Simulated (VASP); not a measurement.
# InAs (Imm2) in VASP: single point with HSE06

Aim: the single point of InAs with HSE06.

Everything below comes from runs of VASP 6.6.1. Logs are shortened: lines on timing, memory, paths and dates and some standing lists are left out, and cuts for length are marked.

**1. The cell of the first run**

Symmetry: Imm2, No. 44, orthorhombic system. Conventional cell: a = 4.293 Å, b = 4.323 Å, c = 6.113 Å, α = 90.00°, β = 90.00°, γ = 90.00°. In (site symmetry mm2) has 4 As at 2.64 Å within 3.5 Å. As (site symmetry mm2) has 4 In at 2.64 Å within 3.5 Å.

**2. Single point, HSE06**

File POSCAR:

```
InAs
1.0
    3.0566970000     -3.0566970000      0.0000000000
    0.0000000000      0.0000000000      6.1133930000
   -3.0352600000     -3.0352600000      0.0000000000
In As
2 2
Direct
    0.0000000000      0.9993050000      0.0000000000
    0.5000000000      0.4993050000      0.5000000000
    0.0000000000      0.2506950000      0.5000000000
    0.5000000000      0.7506950000      0.0000000000
```

File INCAR.step1:

```
PREC = Accurate
ENCUT = 400
EDIFF = 1E-5
ISMEAR = -1
SIGMA = 0.05
LREAL = False
LASPH = True
NELM = 120
ALGO = Normal
ISIF = 2
LWAVE = True
GGA = PE
NBANDS = 26
GGA_COMPAT = False
```

File INCAR.step2:

```
PREC = Accurate
ENCUT = 400
EDIFF = 1E-6
ISMEAR = -1
SIGMA = 0.05
LREAL = False
LASPH = True
NELM = 120
ALGO = Normal
ISIF = 2
LWAVE = False
LCHARG = True
GGA = PE
LHFCALC = True
HFSCREEN = 0.2079
PRECFOCK = Normal
LELF = True
LVHAR = True
ISTART = 1
NBANDS = 26
GGA_COMPAT = False
```

File KPOINTS:

```
Automatic mesh
0
Gamma
  4 3 4
```

Potentials or basis: VASP PAW PBE potentials, release 64 (In_d, As).

Started as:

```sh
$ cat potpaw_PBE.64/In_d/POTCAR potpaw_PBE.64/As/POTCAR > POTCAR
$ cp INCAR.step1 INCAR
$ mpirun -np 1 vasp_std > vasp.out
$ cp INCAR.step2 INCAR
$ mpirun -np 1 vasp_std > vasp.out
```

OUTCAR:

```text
PREC = Accurate
   ENCUT = 400
   EDIFF = 1E-6
   ISMEAR = -1
   LREAL = False
   LASPH = True
   NELM = 120
   ISIF = 2
   GGA = PE
   LHFCALC = True
   HFSCREEN = 0.2079
   PRECFOCK = Normal
   ISTART = 1

 ion  position               nearest neighbor table
   1  0.000  0.999  0.000-   3 2.64   3 2.64   4 2.64   4 2.64
   2  0.500  0.499  0.500-   4 2.64   4 2.64   3 2.64   3 2.64
   3  0.000  0.251  0.500-   1 2.64   1 2.64   2 2.64   2 2.64
   4  0.500  0.751  0.000-   2 2.64   2 2.64   1 2.64   1 2.64

  LATTYP: Found a simple orthorhombic cell.
 ALAT       =     4.2925058573
 B/A-ratio  =     1.0070626569
 C/A-ratio  =     1.4242014346

  Lattice vectors:

 A1 = (  -3.0352600000,  -3.0352600000,   0.0000000000)
 A2 = (   3.0566970000,  -3.0566970000,   0.0000000000)
 A3 = (   0.0000000000,   0.0000000000,   6.1133930000)

Analysis of symmetry for initial positions (statically):
=====================================================================
 Subroutine PRICEL returns following result:

  LATTYP: Found a body centered orthorhombic cell.
 ALAT       =     4.2925058573
 B/A-ratio  =     1.0070626569
 C/A-ratio  =     1.4242014346

  Lattice vectors:

 A1 = (  -0.0107185000,   3.0459785000,  -3.0566965000)
 A2 = (   0.0107185000,  -3.0459785000,  -3.0566965000)
 A3 = (  -3.0459785000,   0.0107185000,   3.0566965000)

   2 primitive cells build up your supercell.

 Routine SETGRP: Setting up the symmetry group for a
 simple orthorhombic supercell.

 Subroutine GETGRP returns: Found  4 space group operations
 (whereof  4 operations were pure point group operations)
 out of a pool of  8 trial point group operations.

The static configuration has the point symmetry C_2v.

Analysis of symmetry for dynamics (positions and initial velocities):
=====================================================================
 Subroutine PRICEL returns following result:

  LATTYP: Found a body centered orthorhombic cell.
 ALAT       =     4.2925058573
 B/A-ratio  =     1.0070626569
 C/A-ratio  =     1.4242014346

  Lattice vectors:

 A1 = (  -0.0107185000,   3.0459785000,  -3.0566965000)
 A2 = (   0.0107185000,  -3.0459785000,  -3.0566965000)
 A3 = (  -3.0459785000,   0.0107185000,   3.0566965000)

   2 primitive cells build up your supercell.
[... 102 lines left out ...]
   LREAL  =      F    real-space projection
   EDIFFG = 0.1E-04   stopping-criterion for IOM
   NSW    =      0    number of steps for IOM
   IBRION =     -1    ionic relax: 0-MD 1-quasi-New 2-CG
   NFREE  =      0    steps in history (QN), initial steepest desc. (CG)
   ISIF   =      2    stress and relaxation
   ISYM   =      3    0-nonsym 1-usesym 2-fastsym
   POTIM  = 0.5000    time-step for ionic-motion
   TEBEG  =    0.0;   TEEND  =   0.0 temperature during run
   PSTRESS=    0.0 pullay stress
   NELECT =      36.0000    total number of electrons
   NUPDOWN=      -1.0000    fix difference up-down
   EMIN   =  10.00;   EMAX   =-10.00  energy-range for DOS
   EFERMI =   0.00;   METHOD = LEGACY
   ISMEAR =    -1;   SIGMA  =   0.05  broadening in eV -4-tet -1-fermi 0-gaus
   EFERMI_NEDOS =   21; number of points for ismear=-14 and -15
   IALGO  =     38    algorithm
   IMIX   =      1    mixing-type and parameters
     AMIX     =   0.40;   BMIX     =  1.00
     AMIX_MAG =   1.60;   BMIX_MAG =  1.00
  volume/ion in A,a.u.               =      28.36       191.38
  Fermi-wavevector in a.u.,A,eV,Ry     =   1.116663  2.110187 16.965598  1.246936
  Thomas-Fermi vector in A             =   2.253279
   LORBIT       =      0    0 simple, 1 ext, 2 COOP (PROOUT), +10 PAW based schemes
   GGA     = PE    functional components
   LHFCALC =     T    Hartree Fock is set to
   PRECFOCK=normal    Normal, Fast or Accurate (Low or Medium for compatibility)
   ENCUT4O =  -1.0   cutoff for four orbital integrals eV
   NKREDX  =     1    reduce k-point grid by
   NKREDY  =     1    reduce k-point grid by
   NKREDZ  =     1    reduce k-point grid by
   AEXX    =    0.2500 exact exchange contribution
   HFSCREEN=    0.2079 screening length (either q_TF or 0.3 A-1)
   HFSCREENC=   0.2079 screening length for correlation (either q_TF or 0.3 A-1)
   ENCUTFOCK=  -1.0 apply spherical cutoff to Coloumb kernel
   IVDW    =     0    specifies the selected vdW correction
   LEPSILON=     F    determine dielectric tensor
   LRPA    =     F    only Hartree local field effects (RPA)
 non-spin polarized calculation
  energy-cutoff  :      400.00
  volume of cell :      113.44
 maximum number of plane-waves:      2072
  NGX = 24; NGY = 32; NGZ = 24

 number of electron      36.0000013 magnetization

 Free energy of the ion-electron system (eV)
  ---------------------------------------------------
  ext. energy  EPLUGINS =         0.00000000
  ---------------------------------------------------
  free energy    TOTEN  =       -18.37408018 eV

  energy without entropy =      -18.37338584  energy(sigma->0) =      -18.37373301

 E-fermi :   4.0770     XC(G=0):  -7.4901

 val. band max:        3.8756641993   @ k =   0.0000   0.0000   0.0000
 cond. band min:       4.2443326531   @ k =   0.0000   0.0000   0.0000
 fundamental gap:      0.3686684538
 Fermi energy:         4.0769852095

 k-point     1 :       0.0000    0.0000    0.0000
  band No.  band energies     occupation
      1     -12.3972      2.00000
      2     -12.2439      2.00000
      3     -12.2438      2.00000
      4     -12.2419      2.00000
      5     -12.1703      2.00000
      6     -12.1687      2.00000
[... 511 lines left out ...]
     25      11.6439      0.00000
     26      11.6439      0.00000

------------------------ aborting loop because EDIFF is reached ----------------------------------------

  FORCE on cell =-STRESS in cart. coord.  units (eV):
  Direction    XX          YY          ZZ          XY          YZ          ZX
  --------------------------------------------------------------------------------------
  -------------------------------------------------------------------------------------
  Total        0.2313229      0.2313229     -0.2826931      0.1762480      0.0000000      0.0000000
  in kB        3.2671469      3.2671469     -3.9926858      2.4892825      0.0000000      0.0000000
  external PRESSURE =       0.8472027 kB  Pullay stress =       0.0000000 kB

 VOLUME and BASIS-vectors are now :
 -----------------------------------------------------------------------------
  energy-cutoff  :      400.00
  volume of cell :      113.44
      direct lattice vectors                 reciprocal lattice vectors
     3.056697000 -3.056697000  0.000000000     0.163575258 -0.163575258  0.000000000
     0.000000000  0.000000000  6.113393000     0.000000000  0.000000000  0.163575285
    -3.035260000 -3.035260000  0.000000000    -0.164730534 -0.164730534  0.000000000

 POSITION                                       TOTAL-FORCE (eV/Angst)
 -----------------------------------------------------------------------------------
      0.00000      0.00000      6.10914         0.000000      0.000000      0.011760
      0.01072     -3.04598      3.05245        -0.000000     -0.000000      0.011760
     -1.51763     -1.51763      1.53260        -0.000000      0.000000     -0.011760
      1.52835     -1.52835      4.58929        -0.000000     -0.000000     -0.011760
 -----------------------------------------------------------------------------------
    total drift:                               -0.000004      0.000020     -0.000100

  FREE ENERGIE OF THE ION-ELECTRON SYSTEM (eV)
  ---------------------------------------------------
  free  energy   TOTEN  =       -18.3740801767 eV

  energy  without entropy=      -18.3733858355  energy(sigma->0) =      -18.37373301
```

OUTCAR.step1:

```text
PREC = Accurate
   ENCUT = 400
   EDIFF = 1E-5
   ISMEAR = -1
   LREAL = False
   LASPH = True
[... 762 lines left out ...]
      0.01072     -3.04598      3.05245        -0.000000     -0.000000     -0.002755
     -1.51763     -1.51763      1.53260        -0.000000     -0.000000      0.002755
      1.52835     -1.52835      4.58929        -0.000000     -0.000000      0.002755
 -----------------------------------------------------------------------------------
    total drift:                                0.000002      0.000002     -0.000012

  FREE ENERGIE OF THE ION-ELECTRON SYSTEM (eV)
  ---------------------------------------------------
  free  energy   TOTEN  =       -15.3133569939 eV

  energy  without entropy=      -15.3092538803  energy(sigma->0) =      -15.31130544
```

OSZICAR.step1:

```text
N       E                     dE             d eps       ncg     rms          rms(c)
DAV:   1     0.274578705311E+03    0.27458E+03   -0.14077E+04   936   0.125E+03
DAV:   2     0.109900433033E+02   -0.26359E+03   -0.25595E+03   956   0.332E+02
DAV:   3    -0.148518670160E+02   -0.25842E+02   -0.25593E+02  1198   0.123E+02
DAV:   4    -0.158072169905E+02   -0.95535E+00   -0.95337E+00  1098   0.256E+01
DAV:   5    -0.158591882266E+02   -0.51971E-01   -0.51965E-01  1516   0.503E+00    0.624E+00
DAV:   6    -0.153495812254E+02    0.50961E+00   -0.81114E-01  1282   0.124E+01    0.343E+00
DAV:   7    -0.153117856434E+02    0.37796E-01   -0.41468E-01  1424   0.391E+00    0.966E-01
DAV:   8    -0.153121471810E+02   -0.36154E-03   -0.42340E-02  1408   0.239E+00    0.329E-01
DAV:   9    -0.153126877234E+02   -0.54054E-03   -0.35956E-03  1368   0.774E-01    0.164E-01
DAV:  10    -0.153131881681E+02   -0.50044E-03   -0.64500E-04  1184   0.191E-01    0.908E-02
DAV:  11    -0.153133602399E+02   -0.17207E-03   -0.40423E-04  1020   0.182E-01    0.538E-02
DAV:  12    -0.153133569939E+02    0.32460E-05   -0.22990E-05   908   0.421E-02
   1 F= -.15313357E+02 E0= -.15311305E+02  d E =-.410311E-02
```

Wall time 52 min (1 thread of Intel Xeon 8259CL, shared host); peak memory 0.33 GiB.

Results:

```
Free energy            : -18.3741 eV
Pressure               : 0.1 GPa
Largest force          : 0.012 eV/Å
Band gap on the k mesh : 0.37 eV
```

Forces in eV/Å, atoms in the order of the input:
```
In   0.000  0.000  0.012
In   0.000  0.000  0.012
As   0.000  0.000 -0.012
As   0.000  0.000 -0.012
```

Stress tensor (GPa, compression positive):
```
 0.33  0.25  0.00
 0.25  0.33  0.00
 0.00  0.00 -0.40
```

Caveat: the PAW data sets were made with another functional, which shifts forces and pressure a little; spin-orbit coupling is left out, which moves the levels of the heavy elements.
